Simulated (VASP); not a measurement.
Crystal: Ga2SnO2.

```
CELL_PARAMETERS angstrom
2.56146 1.47886 3.99044
-2.56146 1.47886 3.99044
0.00000 -2.95772 3.99044
ATOMIC_POSITIONS crystal
Ga 0.86682 0.86682 0.86682
Ga 0.13318 0.13318 0.13318
Sn 0.50000 0.50000 0.50000
O 0.33901 0.33901 0.33901
O 0.66099 0.66099 0.66099
```

The cell was generated, and may not be a known phase.

```yaml
Program: VASP 6.6.1
Task: relaxation of cell and atoms
Functional: PBE
Potentials_or_basis: VASP PAW PBE potentials, release 64 (Ga_d, Sn_d, O)
Cutoff: 600 eV
k_mesh: 3 × 3 × 3
Occupations: gaussian, width 0.15 eV
Spin: no spin polarisation
```

At the start: pressure 0.1 GPa; volume 18.14 Å³/atom.

Problem. How do energy, volume and symmetry change on relaxing?

Solution. Over 30 steps the energy falls by 431.9 meV/atom and the volume is 18.51 Å³/atom (+2.0 %); space group R-3m (No. 166, to 0.1 Å) before and after.

The path:
```
step  energy change (eV)  largest force (eV/Å)  pressure (GPa)  volume (Å³)
   1              0.0000                1.7303            0.14        90.70
   2             -0.7026                2.2525           -0.34        90.79
   3             -0.7119                5.8258           18.43        89.75
   4             -1.0905                2.8841            1.17        90.72
   5             -1.6944                2.5951            5.13        90.38
   6             -1.6570                1.5127            8.57        90.16
   7             -1.7107                2.2525            6.42        90.30
   8             -1.8632                1.1617            6.10        92.33
   9             -1.8632                1.1552            6.09        92.33
  10             -2.0108                0.3990            2.32        94.44
  11             -2.0363                0.4255           -0.04        96.00
  12             -2.0366                0.4168            0.17        95.85
  13             -2.0409                0.3316            0.16        96.02
  14             -2.0483                0.2459            0.18        96.54
  15             -2.0490                0.3383            0.19        96.76
  16             -2.0541                0.3236           -0.02        97.10
  17             -2.0669                0.2670           -0.65        98.13
  18             -2.0786                0.1221           -1.79       100.19
  19             -2.0825                0.1439           -1.73       100.18
  20             -2.0919                0.2053           -1.49       100.17
  21             -2.0998                0.3056           -0.95       100.12
  22             -2.1058                0.2386           -0.98        99.78
  23             -2.1187                0.1520           -1.03        98.74
  24             -2.1174                0.4890           -1.01        96.70
  25             -2.1233                0.2978           -1.05        97.86
  26             -2.1368                0.1995           -0.82        96.66
  27             -2.1573                0.1001            0.05        93.13
  28             -2.1575                0.1416            0.20        92.65
  29             -2.1585                0.1532           -0.50        92.44
  30             -2.1594                0.0656           -0.24        92.53
```

Final structure:
```xyz
5
Lattice="2.7551 1.5907 3.5187 -2.7551 1.5907 3.5187 0.0000 -3.1814 3.5187" Properties=species:S:1:pos:R:3 pbc="T T T"
Ga    0.0000    0.0000    9.2250
Ga    0.0000    0.0000    1.3312
Sn    0.0000    0.0000    5.2781
O     0.0000    0.0000    3.1329
O     0.0000    0.0000    7.4233
```

Caveat: the k points lie up to 0.48 Å⁻¹ apart in the final cell, too coarse for converged energies and pressures of a metal; the relaxation stopped at a loose force limit of 0.08 eV/Å, so its end isn't a converged minimum.

Time and hardware: the PBE cell relaxation behind this (5 atoms in its input) took 14 min (wall time) on one MPI rank of Intel Xeon (Emerald Rapids). Command: `mpirun -np 1 vasp_std > vasp.out`. The host was shared with other jobs.
